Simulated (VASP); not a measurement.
# LiNbO3 (R-3) in VASP: a series of runs

Runs on LiNbO3. Level: LDA. Tasks: single point.

All numbers are computed with VASP 6.6.1; they aren't measurements. Logs are shortened: lines on timing, memory, paths and dates and some standing lists are left out, and cuts for length are marked.

## 1. The cell of the first run

It takes space group R-3 (No. 148, trigonal). The conventional cell has a = 5.146 Å, b = 5.146 Å, c = 14.414 Å, α = 90.00°, β = 90.00°, γ = 120.00°. Li (site symmetry 3) has 6 O at 2.11 to 2.23 Å within 2.8 Å. Within 2.5 Å of Nb (site symmetry 3) lie 6 O at 1.89 to 2.14 Å. O (site symmetry 1) has 2 Nb at 1.89 to 2.14 Å and 2 Li at 2.11 to 2.23 Å within 2.5 Å.

## 2. Single point, LDA (strain +0.000 along x and y, +0.040 along z)

INCAR reads:

```
ALGO = Normal ; EDIFF = 1E-6
ENCUT = 520 ; ISIF = 2
ISMEAR = 0 ; LASPH = True
LCHARG = False ; LREAL = False
LWAVE = False ; NBANDS = 45
NELM = 60 ; PREC = Accurate
SIGMA = 0.05
```

KPOINTS reads:

```
k-points
0
Gamma
  6 6 6
```

POSCAR reads:

```
LiNbO3
1.0
    2.5728411689      1.4854305414      4.8045854742
   -2.5728411689      1.4854305414      4.8045854742
    0.0000000000     -2.9708610829      4.8045854742
Li Nb O
2 2 6
Direct
    0.3567148015      0.3567148015      0.3567148015
    0.6432851985      0.6432851985      0.6432851985
    0.1441166009      0.1441166009      0.1441166009
    0.8558833991      0.8558833991      0.8558833991
    0.5602157306      0.9564037440      0.2200140673
    0.2200140673      0.5602157306      0.9564037440
    0.9564037440      0.2200140673      0.5602157306
    0.4397842694      0.0435962560      0.7799859327
    0.7799859327      0.4397842694      0.0435962560
    0.0435962560      0.7799859327      0.4397842694
```

Potentials or basis: VASP PAW LDA potentials, release 64 (Li_sv, Nb_sv, O).

The run is started by

```
$ cat potpaw_LDA.64/Li_sv/POTCAR potpaw_LDA.64/Nb_sv/POTCAR potpaw_LDA.64/O/POTCAR > POTCAR
$ mpirun -np 1 vasp_std > vasp.out
```

OUTCAR:

```text
EDIFF = 1E-6
   ENCUT = 520
   ISIF = 2
   ISMEAR = 0
   LASPH = True
   LREAL = False
   NELM = 60
   PREC = Accurate

 ion  position               nearest neighbor table
   1  0.357  0.357  0.357-   9 2.11   8 2.11  10 2.11   7 2.23   6 2.23   5 2.23
   2  0.643  0.643  0.643-   6 2.11   5 2.11   7 2.11  10 2.23   9 2.23   8 2.23
   3  0.144  0.144  0.144-  10 1.89   8 1.89   9 1.89   6 2.14   7 2.14   5 2.14   4 3.04   4 3.04
                             4 3.04
   4  0.856  0.856  0.856-   7 1.89   5 1.89   6 1.89   9 2.14  10 2.14   8 2.14   3 3.04   3 3.04
                             3 3.04
   5  0.560  0.956  0.220-   4 1.89   2 2.11   3 2.14   1 2.23
   6  0.220  0.560  0.956-   4 1.89   2 2.11   3 2.14   1 2.23
   7  0.956  0.220  0.560-   4 1.89   2 2.11   3 2.14   1 2.23
   8  0.440  0.044  0.780-   3 1.89   1 2.11   4 2.14   2 2.23
   9  0.780  0.440  0.044-   3 1.89   1 2.11   4 2.14   2 2.23
  10  0.044  0.780  0.440-   3 1.89   1 2.11   4 2.14   2 2.23

  LATTYP: Found a trigonal (rhomboedric) cell.
 ALAT       =     5.6488987557
 COS(alpha) =     0.5851143952

  Lattice vectors:

 A1 = (   2.5728411689,   1.4854305414,   4.8045854742)
 A2 = (  -2.5728411689,   1.4854305414,   4.8045854742)
 A3 = (   0.0000000000,  -2.9708610829,   4.8045854742)

Analysis of symmetry for initial positions (statically):
=====================================================================
 Subroutine PRICEL returns:
 Original cell was already a primitive cell.

 Routine SETGRP: Setting up the symmetry group for a
 trigonal (rhombohedral) supercell.

 Subroutine GETGRP returns: Found  6 space group operations
 (whereof  6 operations were pure point group operations)
 out of a pool of 12 trial point group operations.

The static configuration has the point symmetry S_6 .

Analysis of symmetry for dynamics (positions and initial velocities):
=====================================================================
 Subroutine PRICEL returns:
 Original cell was already a primitive cell.

 Routine SETGRP: Setting up the symmetry group for a
 trigonal (rhombohedral) supercell.

 Subroutine GETGRP returns: Found  6 space group operations
 (whereof  6 operations were pure point group operations)
 out of a pool of 12 trial point group operations.

The dynamic configuration has the point symmetry S_6 .

 Subroutine INISYM returns: Found  6 space group operations
 (whereof  6 operations are pure point group operations),
 and found     1 'primitive' translations
[... 113 lines left out ...]
   EDIFFG = 0.1E-04   stopping-criterion for IOM
   NSW    =      0    number of steps for IOM
   IBRION =     -1    ionic relax: 0-MD 1-quasi-New 2-CG
   NFREE  =      0    steps in history (QN), initial steepest desc. (CG)
   ISIF   =      2    stress and relaxation
   ISYM   =      2    0-nonsym 1-usesym 2-fastsym
   POTIM  = 0.5000    time-step for ionic-motion
   TEBEG  =    0.0;   TEEND  =   0.0 temperature during run
   PSTRESS=    0.0 pullay stress
   NELECT =      68.0000    total number of electrons
   NUPDOWN=      -1.0000    fix difference up-down
   EMIN   =  10.00;   EMAX   =-10.00  energy-range for DOS
   EFERMI =   0.00;   METHOD = LEGACY
   ISMEAR =     0;   SIGMA  =   0.05  broadening in eV -4-tet -1-fermi 0-gaus
   EFERMI_NEDOS =   21; number of points for ismear=-14 and -15
   IALGO  =     38    algorithm
   IMIX   =      4    mixing-type and parameters
     AMIX     =   0.40;   BMIX     =  1.00
     AMIX_MAG =   1.60;   BMIX_MAG =  1.00
  volume/ion in A,a.u.               =      11.02        74.35
  Fermi-wavevector in a.u.,A,eV,Ry     =   1.393864  2.634020 26.434160  1.942856
  Thomas-Fermi vector in A             =   2.517469
   LORBIT       =      0    0 simple, 1 ext, 2 COOP (PROOUT), +10 PAW based schemes
   GGA     = CA    functional components
   LHFCALC =     F    Hartree Fock is set to
   AEXX    =    0.0000 exact exchange contribution
   IVDW    =     0    specifies the selected vdW correction
   LEPSILON=     F    determine dielectric tensor
   LRPA    =     F    only Hartree local field effects (RPA)
 non-spin polarized calculation
 Gauss-broadening in eV      SIGMA  =   0.05
  energy-cutoff  :      520.00
  volume of cell :      110.17
 maximum number of plane-waves:      2994
   NGX = 21   NGY = 21   NGZ = 21

 number of electron      67.9999992 magnetization

 Free energy of the ion-electron system (eV)
  ---------------------------------------------------
  ext. energy  EPLUGINS =         0.00000000
  ---------------------------------------------------
  free energy    TOTEN  =       -87.05592430 eV

  energy without entropy =      -87.05592430  energy(sigma->0) =      -87.05592430

 E-fermi :   3.0880     XC(G=0): -11.0997

 val. band max:        2.7836065904   @ k =  -0.3333  -0.3333   0.1667
 cond. band min:       6.6060070379   @ k =  -0.3333   0.1667   0.1667
 fundamental gap:      3.8224004474
 Fermi energy:         3.0879738974

 k-point     1 :       0.0000    0.0000    0.0000
  band No.  band energies     occupation
      1     -50.9042      2.00000
      2     -50.8073      2.00000
      3     -38.4581      2.00000
      4     -38.4448      2.00000
      5     -27.5836      2.00000
      6     -27.5836      2.00000
[... 1141 lines left out ...]
     44      11.1976      0.00000
     45      11.5496      0.00000

 [... further k-points ...]
[... 5 lines left out ...]
  --------------------------------------------------------------------------------------
  -------------------------------------------------------------------------------------
  Total       -2.8387921     -2.8387921     -6.6707686     -0.0000000      0.0000000     -0.0000000
  in kB      -41.2830400    -41.2830400    -97.0094311     -0.0000006      0.0000000     -0.0000000
  external PRESSURE =     -59.8585037 kB  Pullay stress =       0.0000000 kB

 VOLUME and BASIS-vectors are now :
 -----------------------------------------------------------------------------
  energy-cutoff  :      520.00
  volume of cell :      110.17
      direct lattice vectors                 reciprocal lattice vectors
     2.572841169  1.485430541  4.804585474     0.194337686  0.112200916  0.069378167
    -2.572841169  1.485430541  4.804585474    -0.194337686  0.112200916  0.069378167
     0.000000000 -2.970861083  4.804585474     0.000000000 -0.224401831  0.069378167

 POSITION                                       TOTAL-FORCE (eV/Angst)
 -----------------------------------------------------------------------------------
      0.00000     -0.00000      5.14160        -0.000000      0.000000     -0.073233
      0.00000     -0.00000      9.27216        -0.000000     -0.000000      0.073233
      0.00000     -0.00000      2.07726        -0.000000      0.000000     -0.043123
      0.00000     -0.00000     12.33649        -0.000000     -0.000000      0.043123
     -1.01933      1.59920      8.34380         0.083927      0.346632     -0.584443
     -0.87528     -1.68237      8.34380        -0.342155     -0.100633     -0.584443
      1.89461      0.08316      8.34380         0.258228     -0.245998     -0.584443
      1.01933     -1.59920      6.06995        -0.083927     -0.346632      0.584443
      0.87528      1.68237      6.06995         0.342155      0.100633      0.584443
     -1.89461     -0.08316      6.06995        -0.258228      0.245998      0.584443
 -----------------------------------------------------------------------------------
    total drift:                               -0.000000     -0.000000      0.000000

  FREE ENERGIE OF THE ION-ELECTRON SYSTEM (eV)
  ---------------------------------------------------
  free  energy   TOTEN  =       -87.0559243006 eV

  energy  without entropy=      -87.0559243006  energy(sigma->0) =      -87.05592430
```

It took 3.8 min on 1 thread of AMD EPYC 7R13 (Zen 3), shared host; peak memory 0.27 GiB.

What came out:

| Item | Value |
| --- | --- |
| Free energy | -87.0559 eV |
| Largest force | 0.685 eV/Å |
| Band gap on the k mesh | 3.82 eV, indirect (least direct gap 3.85 eV) |

Forces on the atoms (eV/Å):
```
Li   0.000  0.000 -0.073
Li   0.000  0.000  0.073
Nb   0.000  0.000 -0.043
Nb   0.000  0.000  0.043
O    0.084  0.347 -0.584
O   -0.342 -0.101 -0.584
O    0.258 -0.246 -0.584
O   -0.084 -0.347  0.584
O    0.342  0.101  0.584
O   -0.258  0.246  0.584
```

Levels at points of the mesh, in eV from the valence-band top:
| k point | band 32 | band 33 | band 34 | band 35 | band 36 | band 37 |
| --- | --- | --- | --- | --- | --- | --- |
| (0.00, 0.00, 0.00) | -0.38 | -0.22 | -0.22 | 4.26 | 4.72 | 4.72 |
| (0.50, 0.00, 0.00) | -0.24 | -0.17 | -0.15 | 3.83 | 3.93 | 4.63 |
| (0.50, 0.50, 0.00) | -0.32 | -0.26 | -0.04 | 3.87 | 4.29 | 4.68 |
| (0.50, 0.50, 0.50) | -0.33 | -0.30 | -0.30 | 4.51 | 4.73 | 4.73 |

Caveat: the cell differs from its parent crystal (strain +0.000 along x and y, +0.040 along z); the cutoff is under 1.25 times the usual one of these potentials, so pressure, stress and relaxed cells hold a basis-set (Pulay) error.

## 3. Single point, LDA (strain +0.040 along x and y, -0.040 along z)

INCAR reads:

```
PREC = Accurate ; ENCUT = 520
EDIFF = 1E-7 ; ISMEAR = 0
SIGMA = 0.05 ; LREAL = F
LASPH = T ; NELM = 100
ALGO = Normal ; ISIF = 2
LWAVE = F ; LCHARG = F
GGA = CA ; NBANDS = 45
```

KPOINTS reads:

```
Automatic mesh
0
Gamma
  6 6 6
```

POSCAR: that of step 2 with these lines changed.

```diff
@@ -2,5 +2,5 @@
 1.0
-    2.5728411689      1.4854305414      4.8045854742
-   -2.5728411689      1.4854305414      4.8045854742
-    0.0000000000     -2.9708610829      4.8045854742
+    2.6757548156      1.5448477631      4.4350019762
+   -2.6757548156      1.5448477631      4.4350019762
+    0.0000000000     -3.0896955262      4.4350019762
 Li Nb O
```

Potentials or basis: VASP PAW LDA potentials, release 64 (Li_sv, Nb_sv, O).

The run is started by

```
$ cat potpaw_LDA.64/Li_sv/POTCAR potpaw_LDA.64/Nb_sv/POTCAR potpaw_LDA.64/O/POTCAR > POTCAR
$ mpirun -np 1 vasp_std > vasp.out
```

OUTCAR:

```text
PREC = Accurate
   ENCUT = 520
   EDIFF = 1E-7
   ISMEAR = 0
   LREAL = F
   LASPH = T
   NELM = 100
   ISIF = 2
   GGA = CA

 ion  position               nearest neighbor table
   1  0.357  0.357  0.357-  10 2.15   8 2.15   9 2.15   5 2.19   6 2.19   7 2.19
   2  0.643  0.643  0.643-   7 2.15   5 2.15   6 2.15   8 2.19   9 2.19  10 2.19
   3  0.144  0.144  0.144-   9 1.93   8 1.93  10 1.93   5 2.11   6 2.11   7 2.11
   4  0.856  0.856  0.856-   6 1.93   5 1.93   7 1.93   8 2.11   9 2.11  10 2.11
   5  0.560  0.956  0.220-   4 1.93   3 2.11   2 2.15   1 2.19
   6  0.220  0.560  0.956-   4 1.93   3 2.11   2 2.15   1 2.19
   7  0.956  0.220  0.560-   4 1.93   3 2.11   2 2.15   1 2.19
   8  0.440  0.044  0.780-   3 1.93   4 2.11   1 2.15   2 2.19
   9  0.780  0.440  0.044-   3 1.93   4 2.11   1 2.15   2 2.19
  10  0.044  0.780  0.440-   3 1.93   4 2.11   1 2.15   2 2.19

  LATTYP: Found a trigonal (rhomboedric) cell.
 ALAT       =     5.4051328359
 COS(alpha) =     0.5098715820

  Lattice vectors:

 A1 = (   2.6757548156,   1.5448477631,   4.4350019762)
 A2 = (  -2.6757548156,   1.5448477631,   4.4350019762)
 A3 = (   0.0000000000,  -3.0896955262,   4.4350019762)

Analysis of symmetry for initial positions (statically):
=====================================================================
 Subroutine PRICEL returns:
 Original cell was already a primitive cell.

 Routine SETGRP: Setting up the symmetry group for a
 trigonal (rhombohedral) supercell.

 Subroutine GETGRP returns: Found  6 space group operations
 (whereof  6 operations were pure point group operations)
 out of a pool of 12 trial point group operations.

The static configuration has the point symmetry S_6 .

Analysis of symmetry for dynamics (positions and initial velocities):
=====================================================================
 Subroutine PRICEL returns:
 Original cell was already a primitive cell.

 Routine SETGRP: Setting up the symmetry group for a
[... 145 lines left out ...]
  Thomas-Fermi vector in A             =   2.518140
   LORBIT       =      0    0 simple, 1 ext, 2 COOP (PROOUT), +10 PAW based schemes
   GGA     = CA    functional components
   LHFCALC =     F    Hartree Fock is set to
   AEXX    =    0.0000 exact exchange contribution
   IVDW    =     0    specifies the selected vdW correction
   LEPSILON=     F    determine dielectric tensor
   LRPA    =     F    only Hartree local field effects (RPA)
 non-spin polarized calculation
 Gauss-broadening in eV      SIGMA  =   0.05
  energy-cutoff  :      520.00
  volume of cell :      110.00
 maximum number of plane-waves:      2978
   NGX = 21   NGY = 21   NGZ = 21

 number of electron      67.9999995 magnetization

 Free energy of the ion-electron system (eV)
  ---------------------------------------------------
  ext. energy  EPLUGINS =         0.00000000
  ---------------------------------------------------
  free energy    TOTEN  =       -86.72165539 eV

  energy without entropy =      -86.72165539  energy(sigma->0) =      -86.72165539

 E-fermi :   3.2071     XC(G=0): -11.1316

 val. band max:        2.9445677335   @ k =   0.0000   0.0000   0.0000
 cond. band min:       6.2938732713   @ k =   0.5000   0.5000   0.5000
 fundamental gap:      3.3493055378
 Fermi energy:         3.2071433888

 k-point     1 :       0.0000    0.0000    0.0000
  band No.  band energies     occupation
      1     -51.0039      2.00000
      2     -50.9362      2.00000
      3     -38.4427      2.00000
      4     -38.4329      2.00000
      5     -27.5635      2.00000
      6     -27.5635      2.00000
[... 1141 lines left out ...]
     44      11.4013      0.00000
     45      11.7543      0.00000

 [... further k-points ...]
[... 5 lines left out ...]
  --------------------------------------------------------------------------------------
  -------------------------------------------------------------------------------------
  Total      -11.2509104    -11.2509104      1.1694526      0.0000000      0.0000000     -0.0000000
  in kB     -163.8781960   -163.8781960     17.0339795      0.0000001      0.0000000     -0.0000000
  external PRESSURE =    -103.5741375 kB  Pullay stress =       0.0000000 kB

 VOLUME and BASIS-vectors are now :
 -----------------------------------------------------------------------------
  energy-cutoff  :      520.00
  volume of cell :      110.00
      direct lattice vectors                 reciprocal lattice vectors
     2.675754816  1.544847763  4.435001976     0.186863160  0.107885496  0.075159681
    -2.675754816  1.544847763  4.435001976    -0.186863160  0.107885496  0.075159681
     0.000000000 -3.089695526  4.435001976     0.000000000 -0.215770991  0.075159681

 POSITION                                       TOTAL-FORCE (eV/Angst)
 -----------------------------------------------------------------------------------
      0.00000      0.00000      4.74609        -0.000000     -0.000000      0.215821
      0.00000      0.00000      8.55891        -0.000000     -0.000000     -0.215821
      0.00000      0.00000      1.91747        -0.000000     -0.000000     -0.248120
      0.00000      0.00000     11.38753        -0.000000     -0.000000      0.248120
     -1.06010      1.66317      7.70197         0.089842      0.570466     -0.182716
     -0.91030     -1.74966      7.70197        -0.538959     -0.207427     -0.182716
      1.97040      0.08649      7.70197         0.449117     -0.363038     -0.182716
      1.06010     -1.66317      5.60303        -0.089842     -0.570466      0.182716
      0.91030      1.74966      5.60303         0.538959      0.207427      0.182716
     -1.97040     -0.08649      5.60303        -0.449117      0.363038      0.182716
 -----------------------------------------------------------------------------------
    total drift:                                0.000000     -0.000000      0.000000

  FREE ENERGIE OF THE ION-ELECTRON SYSTEM (eV)
  ---------------------------------------------------
  free  energy   TOTEN  =       -86.7216553926 eV

  energy  without entropy=      -86.7216553926  energy(sigma->0) =      -86.72165539
```

stdout:

```text
POSCAR found type information on POSCAR LiNbO
 POSCAR found :  3 types and      10 ions
 scaLAPACK will be used
 LDA part: xc-table for (Slater(with rela. corr.)+CA(PZ))
 , standard interpolation
 POSCAR, INCAR and KPOINTS ok, starting setup
 FFT: planning ... GRIDC
 FFT: planning ... GRID_SOFT
 FFT: planning ... GRID
 WAVECAR not read
 entering main loop
```

Wall time 6.4 min (1 thread of AMD EPYC 7R13, shared host); peak memory 0.27 GiB.

Results:

```
Free energy            : -86.7217 eV
Largest force          : 0.606 eV/Å
Band gap on the k mesh : 3.35 eV, indirect (least direct gap 3.50 eV)
```

Forces in eV/Å, atoms in the order of the input:
```
Li   0.000  0.000  0.216
Li   0.000  0.000 -0.216
Nb   0.000  0.000 -0.248
Nb   0.000  0.000  0.248
O    0.090  0.570 -0.183
O   -0.539 -0.207 -0.183
O    0.449 -0.363 -0.183
O   -0.090 -0.570  0.183
O    0.539  0.207  0.183
O   -0.449  0.363  0.183
```

Caveat: the cell differs from its parent crystal (strain +0.040 along x and y, -0.040 along z); the cutoff is under 1.25 times the usual one of these potentials, so pressure, stress and relaxed cells hold a basis-set (Pulay) error. A k mesh can miss the band edges.
